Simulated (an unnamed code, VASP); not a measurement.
**Two plane-wave programs on AlAs4**

File INCAR:

```
SYSTEM = AlAs4
PREC     = Accurate       ! precision mode
ENCUT    = 510            ! plane-wave cutoff, eV
EDIFF    = 1E-7           ! SCF threshold, eV
ISMEAR   = 0              ! smearing method
SIGMA    = 0.2            ! smearing width, eV
LREAL    = .FALSE.        ! projectors in reciprocal space
LASPH    = .TRUE.         ! aspherical terms in the spheres
NELM     = 120            ! most SCF steps
ALGO     = Normal         ! electronic algorithm
ISIF     = 3              ! what is computed and relaxed
LWAVE    = .FALSE.        ! write WAVECAR
LCHARG   = .FALSE.        ! write CHGCAR
GGA      = PE             ! functional
IBRION   = 2              ! ionic algorithm
NSW      = 36             ! ionic steps
EDIFFG   = -0.08          ! ionic threshold
GGA_COMPAT= .FALSE.      
NELMIN   = 4
```

File KPOINTS:

```
regular mesh
0
G
  3 3 3
  0 0 0
```

The input POSCAR:

```
AlAs4
1.0
    3.0903088900     -5.5495841000      0.0000000000
    3.0903088900      5.5495841000      0.0000000000
    0.0000000000      0.0000000000      6.1621380800
Al As
2 8
Direct
    0.5000000000      0.5000000000      0.0000000000
    0.0000000000      0.0000000000      0.5000000000
    0.2029201500      0.4553219400      0.3303236100
    0.5446780600      0.7970798500      0.6696763900
    0.4553219400      0.2029201500      0.6696763900
    0.7970798500      0.5446780600      0.3303236100
    0.9553219400      0.7029201500      0.8303236100
    0.2970798500      0.0446780600      0.1696763900
    0.7029201500      0.9553219400      0.1696763900
    0.0446780600      0.2970798500      0.8303236100
```

Input for the unnamed code:

```yaml
crystal:
  lattice:
    - [3.09030889, -5.5495841, 0.0]
    - [3.09030889, 5.5495841, 0.0]
    - [0.0, 0.0, 6.16213808]
  atoms:
    - { symbol: Al, position: [0.5, 0.5, 0.0] }
    - { symbol: Al, position: [0.0, 0.0, 0.5] }
    - { symbol: As, position: [0.20292015, 0.45532194, 0.33032361] }
    - { symbol: As, position: [0.54467806, 0.79707985, 0.66967639] }
    - { symbol: As, position: [0.45532194, 0.20292015, 0.66967639] }
    - { symbol: As, position: [0.79707985, 0.54467806, 0.33032361] }
    - { symbol: As, position: [0.95532194, 0.70292015, 0.83032361] }
    - { symbol: As, position: [0.29707985, 0.04467806, 0.16967639] }
    - { symbol: As, position: [0.70292015, 0.95532194, 0.16967639] }
    - { symbol: As, position: [0.04467806, 0.29707985, 0.83032361] }
basis:
  ecutwfc: 420
kpoints:
  mp_grid: { grid: [3, 3, 3] }
hamiltonian:
  xc: pbe
scf:
  occupations: { method: gaussian, width: 0.2 }
  lower_state_search: "off"
output:
  forces: true
  stress: true
  eigenvalues: true
relax:
  adjacent_minimum: "off"
  f_tol: 0.08
  max_steps: 16
  cell: { stress_tol: 0.8 }
```

Change from the starting cell: species swapped into the Sn4Pd type (Ccce, No. 68).

Alike in both runs: task relaxation of cell and atoms; functional PBE; k mesh 3 × 3 × 3; occupations gaussian, width 0.2 eV; no spin polarisation.

```csv
,VASP,unnamed code
version,VASP 6.6.1,unnamed code
potentials or method,"VASP PAW PBE potentials, release 64 (Al, As_d)","scalar-relativistic, plane waves, PAW"
plane-wave cutoff (eV),510,420
valence electrons in the cell,126,126
```

The unnamed code gave:

```
gap on the k mesh at the Fermi level, each at its own relaxed structure (eV)  : none
relaxed volume (Å³/atom)                                                      : 22.34
relaxed length of the cell vector where the two differ most in proportion (Å) : 8.164
```

Task: Which values does VASP return?

Result: gap on the k mesh at the Fermi level, each at its own relaxed structure (eV): none; relaxed volume (Å³/atom): 19.93; relaxed length of the cell vector where the two differ most in proportion (Å): 6.351.

A gap of «none» marks a metal or a gap that the smearing closes. One of these differences is far larger than is usual between the two programs; its cause wasn't traced.

The k mesh is coarse, so the values compare programs but aren't converged.

Run times:

|  | unnamed code | VASP |
| --- | --- | --- |
| wall time | 137 s | not given |
| run on | 1 thread | 1 core |
| processor | Arm Neoverse V2 | Intel Xeon Platinum 8375C (Ice Lake) |
| launch command | `dft run input.yaml --threads 1 --pin off --max-ram 2560MiB --backend cpu --events-out ev --progress --plain --runs-dir out` | `mpirun -np 1 vasp_std > vasp.out` |

Each time is that of a single run on a shared host, so it is rough. The unnamed code's time covers its whole relaxation, of 14 steps. The unnamed code was a development build. These times show the scale of the cost.
